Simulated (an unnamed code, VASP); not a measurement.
## Ir in VASP and in the unnamed code

Contents of INCAR:

```
SYSTEM = Ir
PREC = Accurate
ENCUT = 600
EDIFF = 1E-7
ISMEAR = -1
SIGMA = 0.1
LREAL = .False.
LASPH = .True.
NELM = 80
ALGO = Normal
ISIF = 3
LWAVE = .False.
LCHARG = .False.
IBRION = 2
NSW = 80
EDIFFG = -0.01
```

File KPOINTS:

```
regular mesh
0
Gamma
  10 10 10
  0 0 0
```

Contents of POSCAR:

```
Ir
1.0
    0.0000000000      2.6731374252      2.6731374252
    2.6731374252      0.0000000000      2.6731374252
    2.6731374252      2.6731374252      0.0000000000
Ir
2
Direct
    0.1250000000      0.1250000000      0.1250000000
    0.8750000000      0.8750000000      0.8750000000
```

Input for the unnamed code:

```yaml
crystal:
  lattice:
    - [0.0, 2.6731374252, 2.6731374252]
    - [2.6731374252, 0.0, 2.6731374252]
    - [2.6731374252, 2.6731374252, 0.0]
  atoms:
    - { symbol: Ir, position: [0.125, 0.125, 0.125] }
    - { symbol: Ir, position: [0.875, 0.875, 0.875] }
hamiltonian:
  xc: lda
  pseudopotentials:
    kind: paw
    paw:
      Ir: "pseudopotentials/Ir.paw"
basis:
  ecutwfc: 420
  fft_grid_basis: typed
kpoints:
  mp_grid: { grid: [10, 10, 10], shift: [0, 0, 0] }
magnetization:
  spin_polarized: false
scf:
  occupations: { method: fermi_dirac, width: 0.1 }
relax:
  max_steps: 60
  f_tol: 0.01
  cell: {}
output:
  write_density: true
  write_potential: true
  elf: true
  volumetric_format: npy
```

Alike in both runs: task relaxation of cell and atoms; functional LDA; k mesh 10 × 10 × 10; occupations fermi-dirac, width 0.1 eV; no spin polarisation.

|  | VASP | unnamed code |
| --- | --- | --- |
| version | VASP 6.6.1 | unnamed code |
| potentials or method | VASP PAW LDA potentials, release 64 (Ir), cutoff 600 eV | plane waves (420 eV) with PAW, scalar-relativistic |
| valence electrons in the cell | 18 | 34 |

The unnamed code gave:

| Item | Value |
| --- | --- |
| relaxed volume (Å³/atom) | 20.54 |
| relaxed cell length with the largest relative difference (Å) | 3.873 |

**Question.** What did VASP give for the same quantities?

**Answer.** Relaxed volume (Å³/atom): 20.56; relaxed cell length with the largest relative difference (Å): 3.874.

LDA's correlation is that of Perdew and Zunger in VASP and of Perdew and Wang (1992) in the unnamed code. VASP's potentials hold 18 valence electrons a cell and the unnamed code's 34, so a difference there can come from the potentials and not from the codes.

Neither program's run includes spin-orbit coupling.
